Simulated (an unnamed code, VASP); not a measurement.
**Two plane-wave programs on RePb**

```
CELL_PARAMETERS angstrom
0.00000 3.64919 3.64919
3.64919 0.00000 3.64919
3.64919 3.64919 0.00000
ATOMIC_POSITIONS crystal
Re 0.50000 0.50000 0.50000
Re 0.75000 0.75000 0.75000
Pb 0.00000 0.00000 0.00000
Pb 0.25000 0.25000 0.25000
```

Alike in both runs: task relaxation of cell and atoms; functional PBE; k mesh 4 × 4 × 4; occupations gaussian, width 0.1 eV; no spin polarisation.

|  | VASP | unnamed code |
| --- | --- | --- |
| version | VASP 6.6.1 | unnamed code |
| potentials or method | VASP PAW PBE potentials, release 64 (Re, Pb_d), cutoff 600 eV | scalar-relativistic, plane waves, PAW |
| valence electrons in the cell | 42 | 58 |

VASP gave:

| Quantity | Value |
| --- | --- |
| gap on the k mesh at the Fermi level, each at its own relaxed structure (eV) | none |
| relaxed volume (Å³/atom) | 20.04 |
| relaxed cell length with the largest relative difference (Å) | 4.840 |

Question: What did the unnamed code give for the same quantities?

Answer: gap on the k mesh at the Fermi level, each at its own relaxed structure (eV): none; relaxed volume (Å³/atom): 20.05; relaxed cell length with the largest relative difference (Å): 4.841.

A gap of «none» marks a metal or a gap that the smearing closes. VASP's potentials hold 42 valence electrons a cell and the unnamed code's 58, so a difference there can come from the potentials and not from the codes.

The k mesh is coarse, so the values compare programs but aren't converged. Neither program's run includes spin-orbit coupling. Noted on VASP's run: the volume moved by over 15 %.

How long it took:

|  | VASP | unnamed code |
| --- | --- | --- |
| wall time | not given | 13 s |
| run on | 1 core | 1 thread |
| processor | Intel Xeon 6975P-C (Granite Rapids) | Arm Neoverse V1 |
| launch command | `mpirun -np 1 vasp_std > vasp.out` | `dft run input.yaml --threads 1 --pin off --max-ram 2560MiB --backend cpu --events-out ev --progress --plain --runs-dir out` |

Each run was timed once on a shared host, so it is rough. The unnamed code's time covers its whole relaxation, of 5 steps. The unnamed code was a development build.
